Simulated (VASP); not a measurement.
Here is a VASP 6.6.1 calculation.

File POSCAR:

```
B
1.0
    2.4494057263      1.4141650555      4.1712016533
   -2.4494057263      1.4141650555      4.1712016533
    0.0000000000     -2.8283301109      4.1712016533
B
12
Direct
    0.0098644462      0.6544314414      0.0098644462
    0.0098644462      0.0098644462      0.6544314414
    0.6544314414      0.0098644462      0.0098644462
    0.3455685586      0.9901355538      0.9901355538
    0.9901355538      0.3455685586      0.9901355538
    0.9901355538      0.9901355538      0.3455685586
    0.2204984653      0.6317585049      0.2204984653
    0.2204984653      0.2204984653      0.6317585049
    0.6317585049      0.2204984653      0.2204984653
    0.3682414951      0.7795015347      0.7795015347
    0.7795015347      0.3682414951      0.7795015347
    0.7795015347      0.7795015347      0.3682414951
```

Contents of INCAR.step1:

```
ALGO     = Normal         # electronic algorithm
EDIFF    = 1E-5           # SCF threshold, eV
ENCUT    = 520            # plane-wave cutoff, eV
GGA      = PE             # functional
ISIF     = 2              # what is computed and relaxed
ISMEAR   = 0              # smearing method
KPAR     = 4            
LASPH    = True           # aspherical terms in the spheres
LCHARG   = False          # write CHGCAR
LREAL    = False          # projectors in reciprocal space
LWAVE    = True           # write WAVECAR
NBANDS   = 30             # bands
NELM     = 100            # most SCF steps
PREC     = Accurate       # precision mode
SIGMA    = 0.01           # smearing width, eV
```

The input INCAR.step2:

```
ALGO     = Normal         # electronic algorithm
EDIFF    = 1E-7           # SCF threshold, eV
ENCUT    = 520            # plane-wave cutoff, eV
GGA      = PE             # functional
HFSCREEN = 0.2079         # screening, 1/A
ISIF     = 2              # what is computed and relaxed
ISMEAR   = 0              # smearing method
ISTART   = 1            
KPAR     = 4            
LASPH    = True           # aspherical terms in the spheres
LCHARG   = False          # write CHGCAR
LHFCALC  = True           # exact exchange
LREAL    = False          # projectors in reciprocal space
LWAVE    = False          # write WAVECAR
NBANDS   = 30             # bands
NELM     = 100            # most SCF steps
PREC     = Accurate       # precision mode
PRECFOCK = Fast         
SIGMA    = 0.01           # smearing width, eV
```

File KPOINTS:

```
k-points
0
Gamma
  4 4 4
```

Potentials or basis: VASP PAW PBE potentials, release 64 (B).

Command:

```sh
$ cat potpaw_PBE.64/B/POTCAR > POTCAR
$ cp INCAR.step1 INCAR
$ mpirun -np 4 vasp_std > vasp.out
$ cp INCAR.step2 INCAR
$ mpirun -np 4 vasp_std > vasp.out
```

Question: What does it give for the largest force?

Answer: 0.046 eV/Å.

Question: Predict the band gap on the k mesh.

Answer: 2.10 eV (least direct gap 2.50 eV).

Question: What does it give for the pressure?

Answer: -2.1 GPa.

Forces in eV/Å, atoms in the order of the input:
```
B    0.001 -0.001  0.046
B    0.000  0.001  0.046
B   -0.001 -0.001  0.046
B    0.001  0.001 -0.046
B   -0.001  0.001 -0.046
B    0.000 -0.001 -0.046
B    0.010 -0.006 -0.013
B    0.000  0.012 -0.013
B   -0.010 -0.006 -0.013
B    0.010  0.006  0.013
B   -0.010  0.006  0.013
B    0.000 -0.012  0.013
```

Caveat: the PAW data sets were made with another functional, which shifts forces and pressure a little. A k mesh can miss the band edges.

Cost: the HSE06 single point behind this (12 atoms in its input) took 16 min of wall time on 4 MPI ranks of virtual AMD Turin. The host was shared with other jobs.
